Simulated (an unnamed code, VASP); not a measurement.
# One calculation of TiO2, two programs

```
CELL_PARAMETERS angstrom
-1.91003 1.91003 4.87947
1.91003 -1.91003 4.87947
1.91003 1.91003 -4.87947
ATOMIC_POSITIONS crystal
Ti 0.00000 0.00000 0.00000
Ti 0.75000 0.25000 0.50000
O 0.20542 0.20542 0.00000
O 0.95542 0.45542 0.50000
O 0.54458 0.04458 0.50000
O 0.79458 0.79458 0.00000
```

Alike in both runs: functional PBE; k mesh 8 × 8 × 8; occupations gaussian, width 0.1 eV; no spin polarisation; Hubbard terms Ti d U = 4.0 eV.

The unnamed code relaxed the structure, and its values are those at the end. VASP's run is a single point on that final structure, the one shown.

|  | VASP | unnamed code |
| --- | --- | --- |
| version | VASP 6.6.1 | unnamed code |
| potentials or method | VASP PAW PBE potentials, release 64 (Ti_sv, O) | scalar-relativistic, plane waves, PAW |
| plane-wave cutoff (eV) | 600 | 520 |
| valence electrons in the cell | 48 | 48 |

```tsv
	VASP	unnamed code	unnamed code less VASP
gap on the k mesh at the Fermi level (eV)	2.68	2.65	-0.037
least direct gap on the mesh (eV)	2.95	2.91	-0.041
pressure (GPa)	4.1	0.1	-3.97
rms of the force components (eV/Å)	0.076	0.004	-0.0721
```

The programs project onto different local orbitals, so the same U acts differently, and such runs can settle in different states.

How long it took:

|  | unnamed code | VASP |
| --- | --- | --- |
| wall time | 41 s | not given |
| run on | 2 threads | 1 core |
| processor | Arm Neoverse V1 | virtual AMD Turin |
| launch command | `dft run input.yaml --threads 2 --pin off --max-ram 4096MiB --backend cpu --events-out ev --progress --plain --runs-dir out` | `mpirun -np 1 vasp_std > vasp.out` |

Each run was timed once on a shared host, so it is rough. The unnamed code's time covers its whole relaxation, of 5 steps. The unnamed code was a development build.
